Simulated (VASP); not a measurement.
# Ga2SeS3 (C2/m) in VASP: relaxation of cell and atoms with PBE

Aim: the relaxation of cell and atoms of Ga2SeS3 with PBE.

Program: VASP 6.6.1. These are calculated values, not measurements. Logs are shortened: lines on timing, memory, paths and dates and some standing lists are left out, and cuts for length are marked.

### Step 1. The cell of the first run

The structure is monoclinic, space group C2/m (No. 12). The conventional cell has a = 9.287 Å, b = 7.377 Å, c = 4.063 Å, α = 90.00°, β = 92.49°, γ = 90.00°. Ga (site symmetry 2/m) has 2 Se at 2.03 Å within 2.7 Å. Ga (site symmetry 2/m) has 2 S at 2.03 Å within 2.7 Å. Within 2.7 Å of Se (site symmetry 2/m) lie 2 Ga at 2.03 Å. S (site symmetry -1) has 6 Ga at 2.96 to 3.65 Å and 4 S at 2.96 to 3.69 Å and 4 Se at 3.54 to 3.65 Å within 3.9 Å. Within 2.7 Å of S (site symmetry 2/m) lie 2 Ga at 2.03 Å.

The cell was generated, and may not be a known phase.

### Step 2. Relaxation of cell and atoms, PBE

The input, INCAR:

```
PREC = Accurate
ENCUT = 500
EDIFF = 1E-7
ISMEAR = 0
SIGMA = 0.15
LREAL = F
LASPH = T
NELM = 120
ALGO = Normal
ISIF = 3
LWAVE = F
LCHARG = F
GGA = PE
IBRION = 2
NSW = 36
EDIFFG = -0.08
GGA_COMPAT = F
NELMIN = 4
```

The input, KPOINTS:

```
regular mesh
0
Gamma
  2 2 3
```

The input, POSCAR:

```
Ga2SeS3
1.0
    4.6433370700     -3.6883159600      0.0000000000
    4.6433370700      3.6883159600      0.0000000000
   -0.1765969700      0.0000000000      4.0591681500
Ga Se S
2 1 3
Direct
    0.5000000000      0.5000000000      0.0000000000
    0.0000000000      0.0000000000      0.5000000000
    0.5000000000      0.5000000000      0.5000000000
    0.0000000000      0.5000000000      0.0000000000
    0.5000000000      0.0000000000      0.0000000000
    0.0000000000      0.0000000000      0.0000000000
```

Potentials or basis: VASP PAW PBE potentials, release 64 (Ga_d, Se, S).

On the command line:

```console
> cat potpaw_PBE.64/Ga_d/POTCAR potpaw_PBE.64/Se/POTCAR potpaw_PBE.64/S/POTCAR > POTCAR
> mpirun -np 1 vasp_std > vasp.out
```

OUTCAR:

```text
PREC = Accurate
   ENCUT = 500
   EDIFF = 1E-7
   ISMEAR = 0
   LREAL = F
   LASPH = T
   NELM = 120
   ISIF = 3
   GGA = PE
   IBRION = 2
   NSW = 36
   EDIFFG = -0.08
   NELMIN = 4

 ion  position               nearest neighbor table
   1  0.500  0.500  0.000-   3 2.03   3 2.03
   2  0.000  0.000  0.500-   6 2.03   6 2.03
   3  0.500  0.500  0.500-   1 2.03   1 2.03
   4  0.000  0.500  0.000-
   5  0.500  0.000  0.000-
   6  0.000  0.000  0.000-   2 2.03   2 2.03

  LATTYP: Found a base centered monoclinic cell.
 ALAT       =     9.2866741400
 B/A-ratio  =     0.7943244060
 C/A-ratio  =     0.4375094636
 COS(beta)  =    -0.0434645902

  Lattice vectors:

 A1 = (   4.6433370700,  -3.6883159600,   0.0000000000)
 A2 = (   4.6433370700,   3.6883159600,   0.0000000000)
 A3 = (  -0.1765969700,   0.0000000000,   4.0591681500)

Analysis of symmetry for initial positions (statically):
=====================================================================
 Subroutine PRICEL returns:
 Original cell was already a primitive cell.

 Routine SETGRP: Setting up the symmetry group for a
 base centered monoclinic supercell.

 Subroutine GETGRP returns: Found  4 space group operations
 (whereof  4 operations were pure point group operations)
 out of a pool of  4 trial point group operations.

The static configuration has the point symmetry C_2h.

Analysis of symmetry for dynamics (positions and initial velocities):
=====================================================================
 Subroutine PRICEL returns:
 Original cell was already a primitive cell.

 Routine SETGRP: Setting up the symmetry group for a
 base centered monoclinic supercell.

 Subroutine GETGRP returns: Found  4 space group operations
 (whereof  4 operations were pure point group operations)
 out of a pool of  4 trial point group operations.

The dynamic configuration has the point symmetry C_2h.

 Subroutine INISYM returns: Found  4 space group operations
 (whereof  4 operations are pure point group operations),
 and found     1 'primitive' translations

----------------------------------------------------------------------------------------

                                     Primitive cell

  volume of cell :     139.0354

  direct lattice vectors                    reciprocal lattice vectors
     4.643337070 -3.688315960  0.000000000     0.107681177 -0.135563223  0.004684745
     4.643337070  3.688315960  0.000000000     0.107681177  0.135563223  0.004684745
    -0.176596970  0.000000000  4.059168150     0.000000000  0.000000000  0.246355894

  length of vectors
     5.929945511  5.929945511  4.063007822     0.173189406  0.173189406  0.246355894

  position of ions in fractional coordinates (direct lattice)
     0.500000000  0.500000000  0.000000000
     0.000000000  0.000000000  0.500000000
     0.500000000  0.500000000  0.500000000
     1.000000000  0.500000000  0.000000000
     0.500000000  1.000000000  0.000000000
     0.000000000  0.000000000  0.000000000

  ion indices of the primitive-cell ions
   primitive index   ion index
                 1           1
                 2           2
                 3           3
                 4           4
                 5           5
                 6           6

----------------------------------------------------------------------------------------

 KPOINTS: regular mesh

Automatic generation of k-mesh.
 Grid dimensions read from file:
 generate k-points for:    2    2    3

 Generating k-lattice:

  Cartesian coordinates                     Fractional coordinates (reciprocal lattice)
     0.053840588 -0.067781612  0.002342373     0.500000000 -0.000000000  0.000000000
     0.053840588  0.067781612  0.002342373    -0.000000000  0.500000000  0.000000000
     0.000000000  0.000000000  0.082118631     0.000000000  0.000000000  0.333333333

  Length of vectors
     0.086594703  0.086594703  0.082118631

  Shift w.r.t. Gamma in fractional coordinates (k-lattice)
     0.000000000  0.000000000  0.000000000

 Subroutine IBZKPT returns following result:
 ===========================================

 Found      6 irreducible k-points:

 Following reciprocal coordinates:
            Coordinates               Weight
  0.000000  0.000000  0.000000      1.000000
  0.500000  0.000000 -0.000000      2.000000
  0.500000  0.500000 -0.000000      1.000000
  0.000000  0.000000  0.333333      2.000000
  0.500000  0.000000  0.333333      4.000000
  0.500000  0.500000  0.333333      2.000000
   k-points           NKPTS =      6   k-points in BZ     NKDIM =      6   number of bands    NBANDS=     30
   number of dos      NEDOS =    301   number of ions     NIONS =      6
   total plane-waves  NPLWV =  69120
   dimension x,y,z NGX =    48 NGY =   48 NGZ =   30
   dimension x,y,z NGXF=    96 NGYF=   96 NGZF=   60
   ions per type =               2   1   3
   NGX,Y,Z   is equivalent  to a cutoff of  13.46, 13.46, 12.28 a.u.
   NGXF,Y,Z  is equivalent  to a cutoff of  26.91, 26.91, 24.55 a.u.
 SYSTEM =  unknown system
   PREC   = accura    normal or accurate (medium, high low for compatibility)
   ISTART =      0    job   : 0-new  1-cont  2-samecut
   ICHARG =      2    charge: 1-file 2-atom 10-const
   ISPIN  =      1    spin polarized calculation?
   LNONCOLLINEAR =      F non collinear calculations
   LSORBIT =      F    spin-orbit coupling
   LASPH  =      T    aspherical Exc in radial PAW
   ENCUT  =  500.0 eV  36.75 Ry    6.06 a.u.  10.81 10.81  7.41*2*pi/ulx,y,z
   NELM   =    120;   NELMIN=  4; NELMDL= -5     # of ELM steps
   EDIFF  = 0.1E-06   stopping-criterion for ELM
   LREAL  =      F    real-space projection
   EDIFFG = -.8E-01   stopping-criterion for IOM
   NSW    =     36    number of steps for IOM
   IBRION =      2    ionic relax: 0-MD 1-quasi-New 2-CG
   NFREE  =      1    steps in history (QN), initial steepest desc. (CG)
   ISIF   =      3    stress and relaxation
   ISYM   =      2    0-nonsym 1-usesym 2-fastsym
   POTIM  = 0.5000    time-step for ionic-motion
   TEBEG  =    0.0;   TEEND  =   0.0 temperature during run
   PSTRESS=    0.0 pullay stress
   NELECT =      50.0000    total number of electrons
   NUPDOWN=      -1.0000    fix difference up-down
   EMIN   =  10.00;   EMAX   =-10.00  energy-range for DOS
   EFERMI =   0.00;   METHOD = LEGACY
   ISMEAR =     0;   SIGMA  =   0.15  broadening in eV -4-tet -1-fermi 0-gaus
   EFERMI_NEDOS =   21; number of points for ismear=-14 and -15
   IALGO  =     38    algorithm
   IMIX   =      4    mixing-type and parameters
     AMIX     =   0.40;   BMIX     =  1.00
     AMIX_MAG =   1.60;   BMIX_MAG =  1.00
  volume/ion in A,a.u.               =      23.17       156.38
  Fermi-wavevector in a.u.,A,eV,Ry     =   1.164188  2.199996 18.440428  1.355333
  Thomas-Fermi vector in A             =   2.300729
   LORBIT       =      0    0 simple, 1 ext, 2 COOP (PROOUT), +10 PAW based schemes
   GGA     = PE    functional components
   LHFCALC =     F    Hartree Fock is set to
   AEXX    =    0.0000 exact exchange contribution
   IVDW    =     0    specifies the selected vdW correction
   LEPSILON=     F    determine dielectric tensor
   LRPA    =     F    only Hartree local field effects (RPA)
 conjugate gradient relaxation of ions
 non-spin polarized calculation
 Gauss-broadening in eV      SIGMA  =   0.15
  energy-cutoff  :      500.00
  volume of cell :      139.04
 maximum number of plane-waves:      3548
 NGX is ok and might be reduce to    48

--------------------------------------- Ionic step        1  -------------------------------------------

 number of electron      50.0000024 magnetization

 Free energy of the ion-electron system (eV)
  ---------------------------------------------------
  ext. energy  EPLUGINS =         0.00000000
  ---------------------------------------------------
  free energy    TOTEN  =       -16.46538161 eV

  energy without entropy =      -16.43094686  energy(sigma->0) =      -16.44816424

------------------------ aborting loop because EDIFF is reached ----------------------------------------

  FORCE on cell =-STRESS in cart. coord.  units (eV):
  Direction    XX          YY          ZZ          XY          YZ          ZX
  --------------------------------------------------------------------------------------
  -------------------------------------------------------------------------------------
  Total       -8.6248311     -3.1998985     39.5242615      0.0000000      0.0000000     -2.3818922
  in kB      -99.3884262    -36.8740992    455.4586765      0.0000000      0.0000000    -27.4477855
  external PRESSURE =     106.3987170 kB  Pullay stress =       0.0000000 kB
[... 101 lines left out ...]
  FREE ENERGIE OF THE ION-ELECTRON SYSTEM (eV)
  ---------------------------------------------------
  free  energy   TOTEN  =       -19.4374625452 eV

  energy  without entropy=      -19.3303547102  energy(sigma->0) =      -19.38390863

[... ionic steps 4 to 9 ...]

--------------------------------------- Ionic step       10  -------------------------------------------

 number of electron      50.0000019 magnetization

 E-fermi :   3.8248     XC(G=0):  -9.8698

 val. band max:        3.7501382371   @ k =   0.5000   0.5000   0.3333
 cond. band min:       3.9126131259   @ k =   0.5000   0.5000   0.3333
 fundamental gap:      0.1624748888
 Fermi energy:         3.8248359757

 k-point     1 :       0.0000    0.0000    0.0000
  band No.  band energies     occupation
      1     -11.1587      2.00000
      2     -10.6893      2.00000
      3     -10.6824      2.00000
      4     -10.6293      2.00000
      5     -10.6277      2.00000
      6     -10.6047      2.00000
[... 264 lines left out ...]
  energy  without entropy=      -21.0773065890  energy(sigma->0) =      -21.10077381

--------------------------------------- Ionic step       12  -------------------------------------------

 number of electron      49.9999976 magnetization

 Free energy of the ion-electron system (eV)
  ---------------------------------------------------
  ext. energy  EPLUGINS =         0.00000000
  ---------------------------------------------------
  free energy    TOTEN  =       -21.12611155 eV

  energy without entropy =      -21.07990697  energy(sigma->0) =      -21.10300926

 E-fermi :   3.6699     XC(G=0):  -9.8029

 val. band max:        3.5844090773   @ k =   0.5000   0.5000   0.3333
 cond. band min:       3.7594822949   @ k =   0.5000   0.5000   0.3333
 fundamental gap:      0.1750732176
 Fermi energy:         3.6698542587

 k-point     1 :       0.0000    0.0000    0.0000
  band No.  band energies     occupation
      1     -11.2238      2.00000
      2     -10.8090      2.00000
      3     -10.8015      2.00000
      4     -10.7516      2.00000
      5     -10.7465      2.00000
      6     -10.7420      2.00000
[... 220 lines left out ...]
  FREE ENERGIE OF THE ION-ELECTRON SYSTEM (eV)
  ---------------------------------------------------
  free  energy   TOTEN  =       -21.1261115482 eV

  energy  without entropy=      -21.0799069661  energy(sigma->0) =      -21.10300926

 reached required accuracy - stopping structural energy minimisation
```

Run time: 8.9 min. Hardware: 1 thread of Intel Xeon 8481C, shared host; peak memory 0.27 GiB.

Results:

- Free energy: -21.1261 eV
- Relaxed volume: 21.19 Å³/atom
- Relaxed cell: a = 4.961 Å, b = 4.961 Å, c = 5.180 Å, α = 92.85°, β = 92.85°, γ = 90.54°
- Space group after relaxing (to 0.1 Å): C2/m (No. 12)
- Energy gained by relaxing: 776.8 meV/atom
- Ionic steps: 12
- Pressure after relaxing: -0.1 GPa
- Band gap on the k mesh: zero (bands 25 and 26 overlap by 0.76 eV)

Stress tensor (GPa, compression positive):
```
-0.08  0.00 -0.21
 0.00 -0.29  0.00
-0.21  0.00  0.17
```

Step by step:
```
step  energy change (eV)  largest force (eV/Å)  pressure (GPa)  volume (Å³)
   1              0.0000                0.0000           10.64       139.04
   2             -3.0590                0.0000           -7.80       166.08
   3             -2.9721                0.0000           -5.92       156.81
   4             -3.0720                0.0000           -7.15       161.73
   5             -4.2510                0.0000           -4.00       139.39
   6             -4.4888                0.0000           -1.06       129.77
   7             -4.5065                0.0000            0.42       126.13
   8             -4.5068                0.0000            0.12       126.80
   9             -4.5693                0.0000            0.19       126.54
  10             -4.6552                0.0000            0.72       125.33
  11             -4.6589                0.0000           -0.50       128.23
  12             -4.6607                0.0000           -0.06       127.15
```

Final structure:
```cif
data_structure
_symmetry_space_group_name_H-M 'P 1'
_symmetry_Int_Tables_number 1
_cell_length_a 4.9606
_cell_length_b 4.9606
_cell_length_c 5.1804
_cell_angle_alpha 92.855
_cell_angle_beta 92.855
_cell_angle_gamma 90.544
_cell_volume 127.15
loop_
_atom_site_label
_atom_site_type_symbol
_atom_site_fract_x
_atom_site_fract_y
_atom_site_fract_z
_atom_site_occupancy
Ga1 Ga 0.50000 0.50000 0.00000 1
Ga2 Ga 0.00000 0.00000 0.50000 1
Se1 Se 0.50000 0.50000 0.50000 1
S1 S 0.00000 0.50000 0.00000 1
S2 S 0.50000 0.00000 0.00000 1
S3 S 0.00000 0.00000 0.00000 1
```

Levels at points of the mesh, in eV from the Fermi level:
| k point | band 21 | band 22 | band 23 | band 24 | band 25 | band 26 | band 27 | band 28 | band 29 | band 30 |
| --- | --- | --- | --- | --- | --- | --- | --- | --- | --- | --- |
| (0.00, 0.00, 0.00) | -2.75 | -1.74 | -1.06 | -0.57 | -0.36 | 0.62 | 4.50 | 4.56 | 5.29 | 5.30 |
| (0.50, 0.00, 0.00) | -1.14 | -1.08 | -0.77 | -0.59 | -0.16 | 0.10 | 2.46 | 3.02 | 3.44 | 5.23 |
| (0.50, 0.50, 0.00) | -1.65 | -1.56 | -1.06 | -0.88 | -0.87 | -0.58 | -0.10 | 3.93 | 4.00 | 4.04 |

Caveat: the k points lie up to 0.63 Å⁻¹ apart in the final cell, too coarse for converged energies and pressures of a metal; a cell axis changed by over 15 % at a fixed basis, so the end point is rough.

The gap in the log of VASP goes by the Fermi energy; the results here count the filled bands.